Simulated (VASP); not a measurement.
Here is a VASP 6.6.1 calculation.

The input INCAR:

```
ALGO     = Normal         # electronic algorithm
DIPOL    = 0.5 0.5 0.500
EDIFF    = 1E-6           # SCF threshold, eV
ENCUT    = 400            # plane-wave cutoff, eV
GGA      = PE             # functional
GGA_COMPAT= False        
IDIPOL   = 3            
ISIF     = 2              # what is computed and relaxed
ISMEAR   = 0              # smearing method
IVDW     = 12             # dispersion correction
LASPH    = True           # aspherical terms in the spheres
LCHARG   = True           # write CHGCAR
LDIPOL   = True         
LELF     = True           # ELF
LREAL    = False          # projectors in reciprocal space
LVACPOTAV= True         
LVHAR    = True         
LWAVE    = False          # write WAVECAR
NBANDS   = 16             # bands
NELM     = 120            # most SCF steps
NELMDL   = -8           
PREC     = Accurate       # precision mode
SIGMA    = 0.1            # smearing width, eV
```

The input KPOINTS:

```
k-points
0
Gamma
  6 6 1
```

Contents of POSCAR:

```
GaSb
1.0
    4.4293168774      0.0000000000      0.0000000000
   -2.2146584387      3.8359009372      0.0000000000
    0.0000000000      0.0000000000     28.0000000000
Ga Sb
1 1
Direct
    0.3333333333      0.6666666667      0.5093214286
    0.6666666667      0.3333333333      0.4906785714
```

Potentials or basis: VASP PAW PBE potentials, release 64 (Ga_d, Sb).

Run with:

```sh
$ cat potpaw_PBE.64/Ga_d/POTCAR potpaw_PBE.64/Sb/POTCAR > POTCAR
$ mpirun -np 1 vasp_std > vasp.out
```

Estimate the band gap on the k mesh.

0.16 eV (least direct gap 0.56 eV).

Estimate the largest force.

0.292 eV/Å.

Predict the dispersion energy per atom.

-0.136 eV.

Forces in eV/Å, atoms in the order of the input:
```
Ga   0.000  0.000  0.292
Sb   0.000  0.000 -0.292
```

Caveat: semilocal functionals underestimate gaps, and a narrow one can read as zero; spin-orbit coupling is left out, which moves the levels of the heavy elements.

The PBE+D3(BJ) single point behind this (2 atoms in its input) took 97 s (wall time) on one MPI rank of Intel Xeon 8481C. The host was shared with other jobs.
